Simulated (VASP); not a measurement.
# BP (F-43m) in VASP: a series of runs

BP is run at these levels: PBE; tasks: single point.

Program: VASP 6.6.1. These are calculated values, not measurements. Logs are shortened: lines on timing, memory, paths and dates and some standing lists are left out, and cuts for length are marked.

## Step 1: The cell of the first run

The structure is cubic, space group F-43m (No. 216). Conventional cell: a = 4.548 Å, b = 4.548 Å, c = 4.548 Å, α = 90.00°, β = 90.00°, γ = 90.00°. Within 2.6 Å of B (site symmetry -43m) lie 4 P at 1.97 Å. Within 2.6 Å of P (site symmetry -43m) lie 4 B at 1.97 Å.

## Step 2: Single point, PBE

Contents of INCAR:

```
PREC = Accurate
ENCUT = 500
EDIFF = 1E-6
ISMEAR = 0
SIGMA = 0.1
LREAL = F
LASPH = T
NELM = 120
ALGO = Normal
ISIF = 2
LWAVE = F
LCHARG = F
GGA = PE
NBANDS = 16
GGA_COMPAT = F
```

Contents of KPOINTS:

```
regular mesh
0
Gamma
  6 4 6
```

Contents of POSCAR:

```
BP
1.0
    3.2160327060      0.0000000000      0.0000000000
    0.0000000000      4.5481570196      0.0000000000
    0.0000000000      0.0000000000      3.2160327198
B P
2 2
Direct
    0.0000000000      0.0000000000      0.0000000000
    0.5000000000      0.5000000000      0.5000121000
    0.5000000000      0.2500000000      0.0000000000
    0.0000000000      0.7500000000      0.5000121000
```

Potentials or basis: VASP PAW PBE potentials, release 64 (B, P).

Command:

```
$ cat potpaw_PBE.64/B/POTCAR potpaw_PBE.64/P/POTCAR > POTCAR
$ mpirun -np 1 vasp_std > vasp.out
```

OUTCAR:

```text
PREC = Accurate
   ENCUT = 500
   EDIFF = 1E-6
   ISMEAR = 0
   LREAL = F
   LASPH = T
   NELM = 120
   ISIF = 2
   GGA = PE

 ion  position               nearest neighbor table
   1  0.000  0.000  0.000-   4 1.97   3 1.97   3 1.97   4 1.97
   2  0.500  0.500  0.500-   3 1.97   4 1.97   4 1.97   3 1.97
   3  0.500  0.250  0.000-   2 1.97   1 1.97   1 1.97   2 1.97
   4  0.000  0.750  0.500-   1 1.97   2 1.97   2 1.97   1 1.97

  LATTYP: Found a simple tetragonal cell.
 ALAT       =     3.2160327060
 C/A-ratio  =     1.4142135467

  Lattice vectors:

 A1 = (  -3.2160327060,   0.0000000000,   0.0000000000)
 A2 = (   0.0000000000,   0.0000000000,   3.2160327198)
 A3 = (   0.0000000000,   4.5481570196,   0.0000000000)

Analysis of symmetry for initial positions (statically):
=====================================================================
 Subroutine PRICEL returns:
 Original cell was already a primitive cell.

 Routine SETGRP: Setting up the symmetry group for a
 simple tetragonal supercell.

 Subroutine GETGRP returns: Found  4 space group operations
 (whereof  2 operations were pure point group operations)
 out of a pool of 16 trial point group operations.

The static configuration has the point symmetry C_1h.
 The point group associated with its full space group is C_2v.

Analysis of symmetry for dynamics (positions and initial velocities):
=====================================================================
 Subroutine PRICEL returns:
 Original cell was already a primitive cell.

 Routine SETGRP: Setting up the symmetry group for a
 simple tetragonal supercell.

 Subroutine GETGRP returns: Found  4 space group operations
 (whereof  2 operations were pure point group operations)
 out of a pool of 16 trial point group operations.

The dynamic configuration has the point symmetry C_1h.
 The point group associated with its full space group is C_2v.

 Subroutine INISYM returns: Found  4 space group operations
 (whereof  2 operations are pure point group operations),
 and found     1 'primitive' translations

----------------------------------------------------------------------------------------

                                     Primitive cell

  volume of cell :      47.0410

  direct lattice vectors                    reciprocal lattice vectors
     3.216032706  0.000000000  0.000000000     0.310942111  0.000000000  0.000000000
     0.000000000  4.548157020  0.000000000     0.000000000  0.219869278  0.000000000
     0.000000000  0.000000000  3.216032720     0.000000000  0.000000000  0.310942110

  length of vectors
     3.216032706  4.548157020  3.216032720     0.310942111  0.219869278  0.310942110

  position of ions in fractional coordinates (direct lattice)
     0.000000000  0.000000000  0.000000000
     0.500000000  0.500000000  0.500012100
     0.500000000  0.250000000  0.000000000
     0.000000000  0.750000000  0.500012100

  ion indices of the primitive-cell ions
   primitive index   ion index
                 1           1
                 2           2
                 3           3
                 4           4

----------------------------------------------------------------------------------------

 KPOINTS: regular mesh

Automatic generation of k-mesh.
 Grid dimensions read from file:
 generate k-points for:    6    4    6

 Generating k-lattice:

  Cartesian coordinates                     Fractional coordinates (reciprocal lattice)
     0.051823685  0.000000000  0.000000000     0.166666667  0.000000000  0.000000000
     0.000000000  0.054967319  0.000000000     0.000000000  0.250000000  0.000000000
     0.000000000  0.000000000  0.051823685     0.000000000  0.000000000  0.166666667

  Length of vectors
     0.051823685  0.054967319  0.051823685

  Shift w.r.t. Gamma in fractional coordinates (k-lattice)
     0.000000000  0.000000000  0.000000000

 Subroutine IBZKPT returns following result:
 ===========================================

 Found     48 irreducible k-points:

 Following reciprocal coordinates:
            Coordinates               Weight
  0.000000  0.000000  0.000000      1.000000
  0.166667  0.000000  0.000000      2.000000
  0.000000  0.000000 -0.166667      2.000000
  0.333333  0.000000  0.000000      2.000000
  0.000000  0.000000 -0.333333      2.000000
  0.500000  0.000000  0.000000      1.000000
[... 16 lines left out ...]
  0.333333  0.000000  0.166667      4.000000
  0.166667  0.000000 -0.333333      4.000000
 [... further k-points ...]
   k-points           NKPTS =     48   k-points in BZ     NKDIM =     48   number of bands    NBANDS=     16
   number of dos      NEDOS =    301   number of ions     NIONS =      4
   total plane-waves  NPLWV =  20736
   dimension x,y,z NGX =    24 NGY =   36 NGZ =   24
   dimension x,y,z NGXF=    48 NGYF=   72 NGZF=   48
   ions per type =               2   2
   NGX,Y,Z   is equivalent  to a cutoff of  12.41, 13.16, 12.41 a.u.
   NGXF,Y,Z  is equivalent  to a cutoff of  24.81, 26.32, 24.81 a.u.
 SYSTEM =  unknown system
   PREC   = accura    normal or accurate (medium, high low for compatibility)
   ISTART =      0    job   : 0-new  1-cont  2-samecut
   ICHARG =      2    charge: 1-file 2-atom 10-const
   ISPIN  =      1    spin polarized calculation?
   LNONCOLLINEAR =      F non collinear calculations
   LSORBIT =      F    spin-orbit coupling
   LASPH  =      T    aspherical Exc in radial PAW
   ENCUT  =  500.0 eV  36.75 Ry    6.06 a.u.   5.86  8.29  5.86*2*pi/ulx,y,z
   NELM   =    120;   NELMIN=  2; NELMDL= -5     # of ELM steps
   EDIFF  = 0.1E-05   stopping-criterion for ELM
   LREAL  =      F    real-space projection
   EDIFFG = 0.1E-04   stopping-criterion for IOM
   NSW    =      0    number of steps for IOM
   IBRION =     -1    ionic relax: 0-MD 1-quasi-New 2-CG
   NFREE  =      0    steps in history (QN), initial steepest desc. (CG)
   ISIF   =      2    stress and relaxation
   ISYM   =      2    0-nonsym 1-usesym 2-fastsym
   POTIM  = 0.5000    time-step for ionic-motion
   TEBEG  =    0.0;   TEEND  =   0.0 temperature during run
   PSTRESS=    0.0 pullay stress
   NELECT =      16.0000    total number of electrons
   NUPDOWN=      -1.0000    fix difference up-down
   EMIN   =  10.00;   EMAX   =-10.00  energy-range for DOS
   EFERMI =   0.00;   METHOD = LEGACY
   ISMEAR =     0;   SIGMA  =   0.10  broadening in eV -4-tet -1-fermi 0-gaus
   EFERMI_NEDOS =   21; number of points for ismear=-14 and -15
   IALGO  =     38    algorithm
   IMIX   =      4    mixing-type and parameters
     AMIX     =   0.40;   BMIX     =  1.00
     AMIX_MAG =   1.60;   BMIX_MAG =  1.00
  volume/ion in A,a.u.               =      11.76        79.36
  Fermi-wavevector in a.u.,A,eV,Ry     =   1.142763  2.159508 17.767936  1.305906
  Thomas-Fermi vector in A             =   2.279460
   LORBIT       =      0    0 simple, 1 ext, 2 COOP (PROOUT), +10 PAW based schemes
   GGA     = PE    functional components
   LHFCALC =     F    Hartree Fock is set to
   AEXX    =    0.0000 exact exchange contribution
   IVDW    =     0    specifies the selected vdW correction
   LEPSILON=     F    determine dielectric tensor
   LRPA    =     F    only Hartree local field effects (RPA)
 non-spin polarized calculation
 Gauss-broadening in eV      SIGMA  =   0.10
  energy-cutoff  :      500.00
  volume of cell :       47.04
 maximum number of plane-waves:      1220
 NGX is ok and might be reduce to    24

 number of electron      15.9999996 magnetization

 Free energy of the ion-electron system (eV)
  ---------------------------------------------------
  ext. energy  EPLUGINS =         0.00000000
  ---------------------------------------------------
  free energy    TOTEN  =       -25.84910775 eV

  energy without entropy =      -25.84910775  energy(sigma->0) =      -25.84910775

 E-fermi :   7.8034     XC(G=0): -10.8774

 val. band max:        7.3559172937   @ k =   0.0000   0.0000   0.0000
 cond. band min:       8.6324321626   @ k =   0.0000   0.2500   0.0000
 fundamental gap:      1.2765148688
 Fermi energy:         7.8034145518

 k-point     1 :       0.0000    0.0000    0.0000
  band No.  band energies     occupation
      1      -8.0456      2.00000
      2      -3.2265      2.00000
      3      -1.1928      2.00000
      4       3.2653      2.00000
      5       3.2653      2.00000
      6       7.3556      2.00000
[... 8 lines left out ...]
     15      18.8229      0.00000
     16      19.4169      0.00000

 k-point     2 :       0.1667    0.0000    0.0000
  band No.  band energies     occupation
      1      -7.7144      2.00000
      2      -3.1484      2.00000
      3      -0.9939      2.00000
      4       1.8642      2.00000
      5       3.5397      2.00000
      6       5.6126      2.00000
[... 8 lines left out ...]
     15      17.9203      0.00000
     16      18.1785      0.00000

 k-point     3 :       0.0000    0.0000   -0.1667
  band No.  band energies     occupation
      1      -7.7144      2.00000
      2      -3.1484      2.00000
      3      -0.9939      2.00000
      4       1.8642      2.00000
      5       3.5397      2.00000
      6       5.6126      2.00000
[... 8 lines left out ...]
     15      17.9203      0.00000
     16      18.1785      0.00000

 k-point     4 :       0.3333    0.0000    0.0000
  band No.  band energies     occupation
      1      -6.7435      2.00000
      2      -3.6563      2.00000
      3      -0.4491      2.00000
      4       1.0678      2.00000
      5       3.0524      2.00000
      6       4.0157      2.00000
[... 8 lines left out ...]
     15      15.8649      0.00000
     16      16.8370      0.00000
[... 324 lines left out ...]
 k-point    22 :       0.1667    0.0000    0.1667
  band No.  band energies     occupation
      1      -7.3844      2.00000
      2      -3.0310      2.00000
      3      -0.8378      2.00000
      4       2.0897      2.00000
      5       2.2140      2.00000
      6       5.4155      2.00000
[... 8 lines left out ...]
     15      16.4416      0.00000
     16      17.0880      0.00000

 k-point    23 :       0.3333    0.0000    0.1667
  band No.  band energies     occupation
      1      -6.4182      2.00000
      2      -3.4034      2.00000
      3      -0.4446      2.00000
      4       1.3519      2.00000
      5       2.9643      2.00000
      6       2.9722      2.00000
[... 8 lines left out ...]
     15      14.9501      0.00000
     16      16.1432      0.00000

 k-point    24 :       0.1667    0.0000   -0.3333
  band No.  band energies     occupation
      1      -6.4182      2.00000
      2      -3.4034      2.00000
      3      -0.4446      2.00000
      4       1.3519      2.00000
      5       2.9643      2.00000
      6       2.9722      2.00000
[... 8 lines left out ...]
     15      14.9501      0.00000
     16      16.1432      0.00000

 [... further k-points ...]

------------------------ aborting loop because EDIFF is reached ----------------------------------------

  FORCE on cell =-STRESS in cart. coord.  units (eV):
  Direction    XX          YY          ZZ          XY          YZ          ZX
  --------------------------------------------------------------------------------------
  -------------------------------------------------------------------------------------
  Total       -0.0126934     -0.0983739     -0.0127016      0.0000000      0.0000000      0.0000000
  in kB       -0.4323257     -3.3505361     -0.4326071      0.0000000      0.0000000      0.0000000
  external PRESSURE =      -1.4051563 kB  Pullay stress =       0.0000000 kB

 VOLUME and BASIS-vectors are now :
 -----------------------------------------------------------------------------
  energy-cutoff  :      500.00
  volume of cell :       47.04
      direct lattice vectors                 reciprocal lattice vectors
     3.216032706  0.000000000  0.000000000     0.310942111  0.000000000  0.000000000
     0.000000000  4.548157020  0.000000000     0.000000000  0.219869278  0.000000000
     0.000000000  0.000000000  3.216032720     0.000000000  0.000000000  0.310942110

 POSITION                                       TOTAL-FORCE (eV/Angst)
 -----------------------------------------------------------------------------------
      0.00000      0.00000      0.00000         0.000000     -0.000000      0.000525
      1.60802      2.27408      1.60806         0.000000     -0.000000     -0.000525
      1.60802      1.13704      0.00000         0.000000      0.000000      0.000577
      0.00000      3.41112      1.60806         0.000000      0.000000     -0.000577
 -----------------------------------------------------------------------------------
    total drift:                               -0.000000     -0.000001     -0.000000

  FREE ENERGIE OF THE ION-ELECTRON SYSTEM (eV)
  ---------------------------------------------------
  free  energy   TOTEN  =       -25.8491077516 eV

  energy  without entropy=      -25.8491077516  energy(sigma->0) =      -25.84910775
```

Wall time 18 s (1 thread of Intel Xeon (Emerald Rapids), shared host); peak memory 0.16 GiB.

Results:

| Property | Result |
| --- | --- |
| Free energy | -25.8491 eV |
| Pressure | -0.1 GPa |
| Band gap on the k mesh | 1.28 eV |

A k mesh can miss the band edges.

## Step 3: Single point, PBE

Contents of INCAR:

```
ALGO     = Normal         # electronic algorithm
EDIFF    = 1E-6           # SCF threshold, eV
ENCUT    = 500            # plane-wave cutoff, eV
GGA      = PE             # functional
GGA_COMPAT= False        
ISIF     = 2              # what is computed and relaxed
ISMEAR   = 0              # smearing method
LASPH    = True           # aspherical terms in the spheres
LCHARG   = False          # write CHGCAR
LREAL    = False          # projectors in reciprocal space
LWAVE    = False          # write WAVECAR
NBANDS   = 16             # bands
NELM     = 120            # most SCF steps
PREC     = Accurate       # precision mode
SIGMA    = 0.02           # smearing width, eV
```

Contents of KPOINTS:

```
k-points
0
Gamma
  8 6 8
```

POSCAR is that of step 2.

Potentials or basis: VASP PAW PBE potentials, release 64 (B, P).

Command:

```
$ cat potpaw_PBE.64/B/POTCAR potpaw_PBE.64/P/POTCAR > POTCAR
$ mpirun -np 1 vasp_std > vasp.out
```

It took 36 s on 1 thread of Intel Xeon 8481C, shared host; peak memory 0.19 GiB.

Results (log left out):

| Property | Result |
| --- | --- |
| Free energy | -25.8603 eV |
| Pressure | -0.2 GPa |
| Band gap on the k mesh | 1.24 eV |

Levels at points of the mesh, in eV from the valence-band top:
| k point | band 6 | band 7 | band 8 | band 9 | band 10 | band 11 |
| --- | --- | --- | --- | --- | --- | --- |
| (0.00, 0.00, 0.00) | 0.00 | 0.00 | 0.00 | 1.35 | 1.67 | 3.39 |
| (0.50, 0.00, 0.00) | -5.21 | -1.92 | -1.92 | 3.85 | 3.85 | 6.35 |
| (0.00, 0.00, 0.50) | -5.21 | -1.92 | -1.92 | 3.85 | 3.85 | 6.35 |
| (0.00, 0.50, 0.00) | -2.72 | -2.72 | -2.72 | 1.82 | 1.82 | 4.95 |
| (0.50, 0.50, 0.00) | -1.75 | -1.75 | -1.75 | 3.74 | 3.74 | 4.71 |
| (0.00, 0.50, 0.50) | -1.75 | -1.75 | -1.75 | 3.74 | 3.74 | 4.71 |
| (0.50, 0.00, 0.50) | -4.09 | -4.09 | -4.09 | 1.35 | 1.35 | 1.67 |
| (0.50, 0.50, 0.50) | -5.64 | -5.43 | -5.43 | 5.34 | 5.34 | 6.76 |

A k mesh can miss the band edges.
